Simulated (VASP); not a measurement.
Crystal: As4Se.

```
As Se
1.0
     5.13074    0.00000    0.00000
     0.00000    5.13074    0.00000
     0.00000    0.00000    5.13074
As Se
4 1
Direct
  0.25000 0.25000 0.25000
  0.75000 0.75000 0.25000
  0.25000 0.75000 0.75000
  0.75000 0.25000 0.75000
  0.00000 0.00000 0.00000
```

The cell was generated, and may not be a known phase.

| Quantity | Value |
| --- | --- |
| Program | VASP 6.6.1 |
| Task | relaxation of cell and atoms |
| Functional | PBE |
| Potentials or basis | VASP PAW PBE potentials, release 64 (As, Se) |
| Cutoff | 500 eV |
| k mesh | 3 × 3 × 3 |
| Occupations | gaussian, width 0.2 eV |
| Spin | no spin polarisation |

At the start: pressure 5.6 GPa; volume 27.01 Å³/atom.

Question: Where does the relaxation end?

Answer: Over 20 steps the energy falls by 690.8 meV/atom and the volume is 29.45 Å³/atom (+9.0 %); space group P-43m (No. 215, to 0.1 Å) before and after.

Step by step:
```tsv
step	energy change (eV)	largest force (eV/Å)	pressure (GPa)	volume (Å³)
1	0.0000	3.3256	5.60	135.06
2	-0.9494	0.6710	-5.98	154.37
3	-0.9852	0.8920	-4.81	150.55
4	-1.6874	1.0718	-4.21	137.62
5	-2.3776	0.1324	12.09	103.33
6	-2.4813	1.2439	-0.19	120.26
7	-2.6655	0.8537	4.34	111.58
8	-2.8082	0.3892	6.47	112.42
9	-2.8334	0.0525	5.31	112.18
10	-3.0142	0.4765	-0.63	125.53
11	-3.0144	0.4432	-0.46	124.97
12	-3.0715	0.6657	0.06	126.63
13	-3.3283	0.4863	1.17	131.69
14	-3.0005	2.7297	6.46	142.21
15	-3.3925	0.0052	1.95	134.05
16	-3.3983	0.2434	2.32	135.07
17	-3.4101	0.3349	2.19	136.80
18	-3.4174	0.5765	2.00	141.02
19	-3.4390	0.3825	1.26	142.90
20	-3.4542	0.0246	-0.26	147.23
```

Final structure:
```yaml
crystal:
  lattice:
    - [5.28036, 0.00000, 0.00000]
    - [0.00000, 5.28036, 0.00000]
    - [0.00000, 0.00000, 5.28036]
  atoms:
    - { symbol: As, position: [0.33066, 0.33066, 0.33066] }
    - { symbol: As, position: [0.66934, 0.66934, 0.33066] }
    - { symbol: As, position: [0.33066, 0.66934, 0.66934] }
    - { symbol: As, position: [0.66934, 0.33066, 0.66934] }
    - { symbol: Se, position: [0.00000, 0.00000, 0.00000] }
```

Caveat: the k points lie up to 0.40 Å⁻¹ apart in the final cell.

The PBE cell relaxation behind this (5 atoms in its input) took 4.9 min on one MPI rank of Intel Xeon (Emerald Rapids). Command: `mpirun -np 1 vasp_std > vasp.out`. The host was shared, so the time is rough.
